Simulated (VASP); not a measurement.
Write the native input for VASP 6.6.1 that does the following.

```yaml
Task: relaxation of cell and atoms
Functional: PBEsol
Potentials_or_basis: VASP PAW PBE potentials, release 64 (K_sv)
Cutoff: 600 eV
k_mesh: 10 × 10 × 10
Occupations: methfessel-paxton, width 0.05 eV
Spin: no spin polarisation
Target_pressure: 20 GPa
Dipole_correction: no
Further_INCAR_settings: ALGO = Normal; EDIFF = 1e-07; IBRION = 2; EDIFFG = -0.02; NSW = 80; ISIF = 3
```

The structure of K lies in POSCAR:

```
K
1.0
    4.2800000000      0.0000000000      0.0000000000
    0.0000000000      4.2800000000      0.0000000000
    0.0000000000      0.0000000000      4.2800000000
K
1
Direct
    0.0000000000      0.0000000000      0.0000000000
```

This isn't the form of K at room conditions, which is bcc.

These files were run (other wordings do the same):

INCAR

```
  PREC = Accurate
  ENCUT = 600
  EDIFF = 1E-7
  ISMEAR = 1
  SIGMA = 0.05
  LREAL = False
  LASPH = True
  NELM = 80
  ALGO = Normal
  ISIF = 3
  LWAVE = False
  LCHARG = False
  GGA = PS
  IBRION = 2
  NSW = 80
  EDIFFG = -0.02
  PSTRESS = 200.0
```

KPOINTS

```
Automatic mesh
0
Gamma
  10 10 10
```

Potentials or basis: VASP PAW PBE potentials, release 64 (K_sv).

Run with:

```console
$ cat potpaw_PBE.64/K_sv/POTCAR > POTCAR
$ mpirun -np 1 vasp_std > vasp.out
```

Results of the run:

* Relaxed volume: 23.67 Å³/atom
* Relaxed cell: a = 2.871 Å, b = 2.871 Å, c = 2.871 Å, α = 90.00°, β = 90.00°, γ = 90.00°
* Space group after relaxing (to 0.1 Å): Pm-3m (No. 221)
* Energy change on relaxing (the run minimises the enthalpy): +1607.4 meV/atom
* Ionic steps: 7
* Pressure after relaxing: 20.0 GPa
* Band gap on the k mesh: zero (an odd number of electrons rules out a gap without spin polarisation)

Caveat: the cell is relaxed towards a set pressure, so the run minimises the enthalpy, not the energy; the volume moved by over 15 % at a fixed basis, so the end points are rough; the PAW data sets were made with another functional, which shifts forces and pressure a little.

Wall time 110 s on 1 thread of Intel(R) Xeon(R) Platinum 8488C (Sapphire Rapids), on a shared host, peak memory 0.26 GiB.
